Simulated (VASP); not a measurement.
# Si (P6_3/mmc) in VASP: a series of runs

The runs below take Si through single point, relaxation of the atoms, with LDA.

Program: VASP 6.6.1. These are calculated values, not measurements. Logs are shortened: lines on timing, memory, paths and dates and some standing lists are left out, and cuts for length are marked.

## Step 1: The cell of the first run

Symmetry: P6_3/mmc, No. 194, hexagonal system. The conventional cell has a = 3.808 Å, b = 3.808 Å, c = 6.226 Å, α = 90.00°, β = 90.00°, γ = 120.00°. Within 3.1 Å of Si (site symmetry 3m) lie 4 Si at 2.33 to 2.34 Å.

This isn't the form of Si at room conditions, which is diamond.

## Step 2: Single point, LDA

Contents of INCAR:

```
PREC = Accurate
ENCUT = 500
EDIFF = 1E-6
ISMEAR = 0
SIGMA = 0.01
LREAL = False
LASPH = True
NELM = 120
ALGO = Normal
ISIF = 2
LWAVE = False
LCHARG = True
LELF = True
LVHAR = True
NBANDS = 16
GGA_COMPAT = False
```

Contents of KPOINTS:

```
Automatic mesh
0
Gamma
  9 9 6
```

Contents of POSCAR:

```
Si
1.0
    3.8084220678      0.0000000000      0.0000000000
   -1.9042110339      3.2981902590      0.0000000000
    0.0000000000      0.0000000000      6.2255229962
Si
4
Direct
    0.3333333333      0.6666666667     -0.0007520153
    0.6666666667      0.3333333333      0.4992479847
    0.3333333333      0.6666666667      0.3747520153
    0.6666666667      0.3333333333      0.8747520153
```

Potentials or basis: VASP PAW LDA potentials, release 64 (Si).

Command:

```bash
$ cat potpaw_LDA.64/Si/POTCAR > POTCAR
$ mpirun -np 1 vasp_std > vasp.out
```

OUTCAR:

```text
PREC = Accurate
   ENCUT = 500
   EDIFF = 1E-6
   ISMEAR = 0
   LREAL = False
   LASPH = True
   NELM = 120
   ISIF = 2

 ion  position               nearest neighbor table
   1  0.333  0.667  0.999-   4 2.33   4 2.33   4 2.33   3 2.34
   2  0.667  0.333  0.499-   3 2.33   3 2.33   3 2.33   4 2.34
   3  0.333  0.667  0.375-   2 2.33   2 2.33   2 2.33   1 2.34
   4  0.667  0.333  0.875-   1 2.33   1 2.33   1 2.33   2 2.34

  LATTYP: Found a hexagonal cell.
 ALAT       =     3.8084220678
 C/A-ratio  =     1.6346725456

  Lattice vectors:

 A1 = (   3.8084220678,   0.0000000000,   0.0000000000)
 A2 = (  -1.9042110339,   3.2981902590,   0.0000000000)
 A3 = (   0.0000000000,   0.0000000000,   6.2255229962)

Analysis of symmetry for initial positions (statically):
=====================================================================
 Subroutine PRICEL returns:
 Original cell was already a primitive cell.

 Routine SETGRP: Setting up the symmetry group for a
 hexagonal supercell.

 Subroutine GETGRP returns: Found 24 space group operations
 (whereof  6 operations were pure point group operations)
 out of a pool of 24 trial point group operations.

The static configuration has the point symmetry C_3v.
 The point group associated with its full space group is D_6h.

Analysis of symmetry for dynamics (positions and initial velocities):
=====================================================================
 Subroutine PRICEL returns:
 Original cell was already a primitive cell.

 Routine SETGRP: Setting up the symmetry group for a
 hexagonal supercell.

 Subroutine GETGRP returns: Found 24 space group operations
 (whereof  6 operations were pure point group operations)
 out of a pool of 24 trial point group operations.

The dynamic configuration has the point symmetry C_3v.
 The point group associated with its full space group is D_6h.

 Subroutine INISYM returns: Found 24 space group operations
 (whereof  6 operations are pure point group operations),
 and found     1 'primitive' translations

----------------------------------------------------------------------------------------

                                     Primitive cell

  volume of cell :      78.1982

  direct lattice vectors                    reciprocal lattice vectors
     3.808422068  0.000000000  0.000000000     0.262575939  0.151598289  0.000000000
    -1.904211034  3.298190259  0.000000000     0.000000000  0.303196578  0.000000000
     0.000000000  0.000000000  6.225522996     0.000000000  0.000000000  0.160629075

  length of vectors
     3.808422068  3.808422068  6.225522996     0.303196578  0.303196578  0.160629075

  position of ions in fractional coordinates (direct lattice)
     0.333333333  0.666666667  0.999247985
     0.666666667  0.333333333  0.499247985
     0.333333333  0.666666667  0.374752015
     0.666666667  0.333333333  0.874752015

  ion indices of the primitive-cell ions
   primitive index   ion index
                 1           1
                 2           2
                 3           3
                 4           4

----------------------------------------------------------------------------------------

 KPOINTS: Automatic mesh

Automatic generation of k-mesh.
 Grid dimensions read from file:
 generate k-points for:    9    9    6

 Generating k-lattice:

  Cartesian coordinates                     Fractional coordinates (reciprocal lattice)
     0.029175104  0.016844254  0.000000000     0.111111111 -0.000000000  0.000000000
     0.000000000  0.033688509  0.000000000     0.000000000  0.111111111  0.000000000
     0.000000000  0.000000000  0.026771512     0.000000000  0.000000000  0.166666667

  Length of vectors
     0.033688509  0.033688509  0.026771512

  Shift w.r.t. Gamma in fractional coordinates (k-lattice)
     0.000000000  0.000000000  0.000000000

 Subroutine IBZKPT returns following result:
 ===========================================

 Found     48 irreducible k-points:

 Following reciprocal coordinates:
            Coordinates               Weight
  0.000000  0.000000  0.000000      1.000000
  0.111111  0.000000  0.000000      6.000000
  0.222222 -0.000000  0.000000      6.000000
  0.333333  0.000000  0.000000      6.000000
  0.444444 -0.000000  0.000000      6.000000
  0.111111  0.111111  0.000000      6.000000
[... 16 lines left out ...]
  0.333333  0.222222  0.166667     24.000000
  0.333333  0.333333  0.166667      4.000000
 [... further k-points ...]
   k-points           NKPTS =     48   k-points in BZ     NKDIM =     48   number of bands    NBANDS=     16
   number of dos      NEDOS =    301   number of ions     NIONS =      4
   total plane-waves  NPLWV =  37632
   dimension x,y,z NGX =    28 NGY =   28 NGZ =   48
   dimension x,y,z NGXF=    56 NGYF=   56 NGZF=   96
   ions per type =               4
   NGX,Y,Z   is equivalent  to a cutoff of  12.22, 12.22, 12.82 a.u.
   NGXF,Y,Z  is equivalent  to a cutoff of  24.45, 24.45, 25.64 a.u.
 SYSTEM =  unknown system
   PREC   = accura    normal or accurate (medium, high low for compatibility)
   ISTART =      0    job   : 0-new  1-cont  2-samecut
   ICHARG =      2    charge: 1-file 2-atom 10-const
   ISPIN  =      1    spin polarized calculation?
   LNONCOLLINEAR =      F non collinear calculations
   LSORBIT =      F    spin-orbit coupling
   LASPH  =      T    aspherical Exc in radial PAW
   ENCUT  =  500.0 eV  36.75 Ry    6.06 a.u.   6.94  6.94 11.35*2*pi/ulx,y,z
   NELM   =    120;   NELMIN=  2; NELMDL= -5     # of ELM steps
   EDIFF  = 0.1E-05   stopping-criterion for ELM
   LREAL  =      F    real-space projection
   EDIFFG = 0.1E-04   stopping-criterion for IOM
   NSW    =      0    number of steps for IOM
   IBRION =     -1    ionic relax: 0-MD 1-quasi-New 2-CG
   NFREE  =      0    steps in history (QN), initial steepest desc. (CG)
   ISIF   =      2    stress and relaxation
   ISYM   =      2    0-nonsym 1-usesym 2-fastsym
   POTIM  = 0.5000    time-step for ionic-motion
   TEBEG  =    0.0;   TEEND  =   0.0 temperature during run
   PSTRESS=    0.0 pullay stress
   NELECT =      16.0000    total number of electrons
   NUPDOWN=      -1.0000    fix difference up-down
   EMIN   =  10.00;   EMAX   =-10.00  energy-range for DOS
   EFERMI =   0.00;   METHOD = LEGACY
   ISMEAR =     0;   SIGMA  =   0.01  broadening in eV -4-tet -1-fermi 0-gaus
   EFERMI_NEDOS =   21; number of points for ismear=-14 and -15
   IALGO  =     38    algorithm
   IMIX   =      4    mixing-type and parameters
     AMIX     =   0.40;   BMIX     =  1.00
     AMIX_MAG =   1.60;   BMIX_MAG =  1.00
  volume/ion in A,a.u.               =      19.55       131.93
  Fermi-wavevector in a.u.,A,eV,Ry     =   0.964679  1.822978 12.661646  0.930605
  Thomas-Fermi vector in A             =   2.094330
   LORBIT       =      0    0 simple, 1 ext, 2 COOP (PROOUT), +10 PAW based schemes
   GGA     = CA    functional components
   LHFCALC =     F    Hartree Fock is set to
   AEXX    =    0.0000 exact exchange contribution
   IVDW    =     0    specifies the selected vdW correction
   LEPSILON=     F    determine dielectric tensor
   LRPA    =     F    only Hartree local field effects (RPA)
 non-spin polarized calculation
 Gauss-broadening in eV      SIGMA  =   0.01
  energy-cutoff  :      500.00
  volume of cell :       78.20
 maximum number of plane-waves:      2004
 NGX is ok and might be reduce to    28

 number of electron      15.9999998 magnetization

 Free energy of the ion-electron system (eV)
  ---------------------------------------------------
  ext. energy  EPLUGINS =         0.00000000
  ---------------------------------------------------
  free energy    TOTEN  =       -23.79281938 eV

  energy without entropy =      -23.79281938  energy(sigma->0) =      -23.79281938

 E-fermi :   6.3359     XC(G=0):  -9.6904

 val. band max:        6.2579624709   @ k =   0.0000   0.0000   0.0000
 cond. band min:       6.5152366859   @ k =   0.4444  -0.0000   0.0000
 fundamental gap:      0.2572742149
 Fermi energy:         6.3358745768

 k-point     1 :       0.0000    0.0000    0.0000
  band No.  band energies     occupation
      1      -6.1220      2.00000
      2      -3.7004      2.00000
      3      -1.0845      2.00000
      4       4.6540      2.00000
      5       4.6540      2.00000
      6       5.9836      2.00000
[... 8 lines left out ...]
     15      10.4313      0.00000
     16      12.1171      0.00000

 k-point     2 :       0.1111    0.0000    0.0000
  band No.  band energies     occupation
      1      -5.9762      2.00000
      2      -3.5520      2.00000
      3      -1.0045      2.00000
      4       3.5499      2.00000
      5       4.3637      2.00000
      6       5.2629      2.00000
[... 8 lines left out ...]
     15      11.1078      0.00000
     16      11.3119      0.00000

 k-point     3 :       0.2222   -0.0000    0.0000
  band No.  band energies     occupation
      1      -5.5457      2.00000
      2      -3.1129      2.00000
      3      -0.8675      2.00000
      4       1.9856      2.00000
      5       3.5353      2.00000
      6       3.8204      2.00000
[... 8 lines left out ...]
     15      11.9933      0.00000
     16      12.3217      0.00000

 k-point     4 :       0.3333    0.0000    0.0000
  band No.  band energies     occupation
      1      -4.8620      2.00000
      2      -2.4097      2.00000
      3      -1.1924      2.00000
      4       1.1904      2.00000
      5       1.8549      2.00000
      6       3.3662      2.00000
[... 8 lines left out ...]
     15      13.1776      0.00000
     16      13.2680      0.00000
[... 324 lines left out ...]
 k-point    22 :       0.2222    0.2222    0.1667
  band No.  band energies     occupation
      1      -4.3702      2.00000
      2      -2.4512      2.00000
      3      -1.0655      2.00000
      4       1.1648      2.00000
      5       1.8506      2.00000
      6       1.9555      2.00000
[... 8 lines left out ...]
     15      11.8512      0.00000
     16      12.6777      0.00000

 k-point    23 :       0.3333    0.2222    0.1667
  band No.  band energies     occupation
      1      -3.5807      2.00000
      2      -2.2818      2.00000
      3      -1.2727      2.00000
      4       0.1222      2.00000
      5       1.3678      2.00000
      6       2.3938      2.00000
[... 8 lines left out ...]
     15      12.9446      0.00000
     16      13.7260      0.00000

 k-point    24 :       0.3333    0.3333    0.1667
  band No.  band energies     occupation
      1      -2.8470      2.00000
      2      -2.8470      2.00000
      3      -0.5855      2.00000
      4      -0.5855      2.00000
      5       0.9694      2.00000
      6       2.6303      2.00000
[... 8 lines left out ...]
     15      13.2562      0.00000
     16      13.5266      0.00000

 [... further k-points ...]

------------------------ aborting loop because EDIFF is reached ----------------------------------------

  FORCE on cell =-STRESS in cart. coord.  units (eV):
  Direction    XX          YY          ZZ          XY          YZ          ZX
  --------------------------------------------------------------------------------------
  -------------------------------------------------------------------------------------
  Total        0.0270396      0.0270396      1.0548445      0.0000000     -0.0000000      0.0000000
  in kB        0.5540052      0.5540052     21.6123702      0.0000000     -0.0000000      0.0000000
  external PRESSURE =       7.5734602 kB  Pullay stress =       0.0000000 kB

 VOLUME and BASIS-vectors are now :
 -----------------------------------------------------------------------------
  energy-cutoff  :      500.00
  volume of cell :       78.20
      direct lattice vectors                 reciprocal lattice vectors
     3.808422068  0.000000000  0.000000000     0.262575939  0.151598289  0.000000000
    -1.904211034  3.298190259  0.000000000     0.000000000  0.303196578  0.000000000
     0.000000000  0.000000000  6.225522996     0.000000000  0.000000000  0.160629075

 POSITION                                       TOTAL-FORCE (eV/Angst)
 -----------------------------------------------------------------------------------
     -0.00000      2.19879      6.22084        -0.000000     -0.000000     -0.001773
      1.90421      1.09940      3.10808        -0.000000      0.000000     -0.001773
     -0.00000      2.19879      2.33303        -0.000000     -0.000000      0.001773
      1.90421      1.09940      5.44579         0.000000     -0.000000      0.001773
 -----------------------------------------------------------------------------------
    total drift:                               -0.000000      0.000000     -0.000000

  FREE ENERGIE OF THE ION-ELECTRON SYSTEM (eV)
  ---------------------------------------------------
  free  energy   TOTEN  =       -23.7928193846 eV

  energy  without entropy=      -23.7928193846  energy(sigma->0) =      -23.79281938
```

It took 42 s on 1 thread of Intel Xeon (Emerald Rapids), shared host; peak memory 0.17 GiB.

What came out:

| Property | Result |
| --- | --- |
| Free energy | -23.7928 eV |
| Pressure | 0.8 GPa |
| Band gap on the k mesh | 0.26 eV (least direct gap 0.89 eV) |

Stress tensor (GPa, compression positive):
```
0.06 0.00 0.00
0.00 0.06 0.00
0.00 0.00 2.16
```

Levels at points of the mesh, in eV from the valence-band top:
```
           k point  band 5  band 6  band 7  band 8  band 9  band 10  band 11  band 12
(0.00, 0.00, 0.00)   -1.60   -0.27    0.00    0.00    0.89     1.91     1.91     2.52
(0.00, 0.00, 0.50)   -0.98   -0.98   -0.98   -0.98    1.71     1.71     2.92     2.92
```

A k mesh can miss the band edges.

## Step 3: Single point, LDA (strained cell)

Contents of INCAR:

```
SYSTEM = Si
PREC = Accurate
ENCUT = 500
EDIFF = 1E-6
ISMEAR = 0
SIGMA = 0.02
LREAL = .False.
LASPH = .True.
NELM = 120
ALGO = Normal
ISIF = 2
LWAVE = .False.
LCHARG = .False.
NBANDS = 16
GGA_COMPAT = .False.
```

Contents of KPOINTS:

```
Automatic mesh
0
Gamma
  9 9 6
  0 0 0
```

Contents of POSCAR:

```
Si
1.0
    3.8116909982      0.0000000000      0.0000000000
   -1.9058454991      3.3010212358      0.0000000000
    0.0000000000      0.0000000000      6.2255229962
Si
4
Direct
    0.3333333333      0.6666666667     -0.0008218477
    0.6666666667      0.3333333333      0.4991781523
    0.3333333333      0.6666666667      0.3748218477
    0.6666666667      0.3333333333      0.8748218477
```

Potentials or basis: VASP PAW LDA potentials, release 64 (Si).

Command:

```bash
$ cat potpaw_LDA.64/Si/POTCAR > POTCAR
$ mpirun -np 1 vasp_std > vasp.out
```

Wall time 38 s (1 thread of Intel Xeon (Emerald Rapids), shared host); peak memory 0.17 GiB.

The run converged. Its results:

```yaml
Free_energy: -23.7928 eV
Pressure: 0.6 GPa
Band_gap_on_the_k_mesh: 0.26 eV (least direct gap 0.88 eV)
```

Stress tensor (GPa, compression positive):
```
-0.16  0.00  0.00
 0.00 -0.16  0.00
 0.00  0.00  2.08
```

Levels at points of the mesh, in eV from the valence-band top:
```
           k point  band 6  band 7  band 8  band 9  band 10  band 11
(0.00, 0.00, 0.00)   -0.27    0.00    0.00    0.88     1.91     1.91
(0.00, 0.00, 0.50)   -0.98   -0.98   -0.98    1.70     1.70     2.92
```

Caveat: the cell differs from its parent crystal (strained cell). A k mesh can miss the band edges.

## Step 4: Relaxation of the atoms, LDA (strained cell)

Contents of INCAR:

```
SYSTEM = Si
ALGO     = Normal         ! electronic algorithm
EDIFF    = 1E-7           ! SCF threshold, eV
EDIFFG   = -0.002         ! ionic threshold
ENCUT    = 450            ! plane-wave cutoff, eV
GGA_COMPAT= .FALSE.      
IBRION   = 2              ! ionic algorithm
ISIF     = 2              ! what is computed and relaxed
ISMEAR   = 0              ! smearing method
LASPH    = .TRUE.         ! aspherical terms in the spheres
LCHARG   = .FALSE.        ! write CHGCAR
LREAL    = .FALSE.        ! projectors in reciprocal space
LWAVE    = .FALSE.        ! write WAVECAR
NELM     = 120            ! most SCF steps
NELMIN   = 4            
NSW      = 60             ! ionic steps
PREC     = Accurate       ! precision mode
SIGMA    = 0.02           ! smearing width, eV
```

Contents of KPOINTS:

```
k-points
0
G
  9 9 6
  0 0 0
```

Changes to POSCAR since step 3:

```diff
@@ -2,4 +2,4 @@
 1.0
-    3.8116909982      0.0000000000      0.0000000000
-   -1.9058454991      3.3010212358      0.0000000000
+    3.8062239091      0.0000000000      0.0000000000
+   -1.9031119545      3.2962865978      0.0000000000
     0.0000000000      0.0000000000      6.2255229962
```

Command:

```bash
$ cat potpaw_LDA.64/Si/POTCAR > POTCAR
$ mpirun -np 1 vasp_std > vasp.out
```

It took 52 s on 1 thread of Intel Xeon (Emerald Rapids), shared host; peak memory 0.16 GiB.

Results (log left out):

* Free energy: -23.7927 eV
* Energy gained by relaxing: 0.0 meV/atom
* Ionic steps: 3
* Pressure after relaxing: 0.9 GPa
* Band gap on the k mesh: 0.26 eV (least direct gap 0.90 eV)

Stress tensor (GPa, compression positive):
```
0.20 0.00 0.00
0.00 0.20 0.00
0.00 0.00 2.20
```

Final structure:
```
Si
1.0
     3.80622    0.00000    0.00000
    -1.90311    3.29629    0.00000
     0.00000    0.00000    6.22552
Si
4
Direct
  0.33333 0.66667 0.99928
  0.66667 0.33333 0.49928
  0.33333 0.66667 0.37472
  0.66667 0.33333 0.87472
```

Levels at points of the mesh, in eV from the valence-band top:
| k point | band 5 | band 6 | band 7 | band 8 | band 9 | band 10 | band 11 | band 12 |
| --- | --- | --- | --- | --- | --- | --- | --- | --- |
| (0.00, 0.00, 0.00) | -1.60 | -0.28 | 0.00 | 0.00 | 0.90 | 1.91 | 1.91 | 2.51 |
| (0.00, 0.00, 0.50) | -0.98 | -0.98 | -0.98 | -0.98 | 1.72 | 1.72 | 2.92 | 2.92 |

Caveat: the cell differs from its parent crystal (strained cell). A k mesh can miss the band edges.

## Step 5: Overview

| task | cell | cutoff (eV) | smearing | gap on the mesh (eV) | pressure (GPa) |
| --- | --- | --- | --- | --- | --- |
| single point | a = 3.808, b = 3.808, c = 6.226 Å, angles 90.0, 90.0, 120.0°, 4 atoms, atomic positions A | 500 | gaussian 0.01 eV | 0.26 | 0.8 |
| single point | a = 3.812, b = 3.812, c = 6.226 Å, angles 90.0, 90.0, 120.0°, 4 atoms, atomic positions B | 500 | gaussian 0.02 eV | 0.26 | 0.6 |
| relaxation of the atoms | atoms relaxed from a = 3.806, b = 3.806, c = 6.226 Å, angles 90.0, 90.0, 120.0°, 4 atoms, atomic positions B | 450 | gaussian 0.02 eV | 0.26 | 0.9 |

Alike in all rows: level LDA; potentials or basis VASP PAW LDA potentials, release 64 (Si); no spin polarisation; k mesh 9 × 9 × 6.

Total energies depend on the potentials used, so only differences within one code and one set of settings carry meaning.
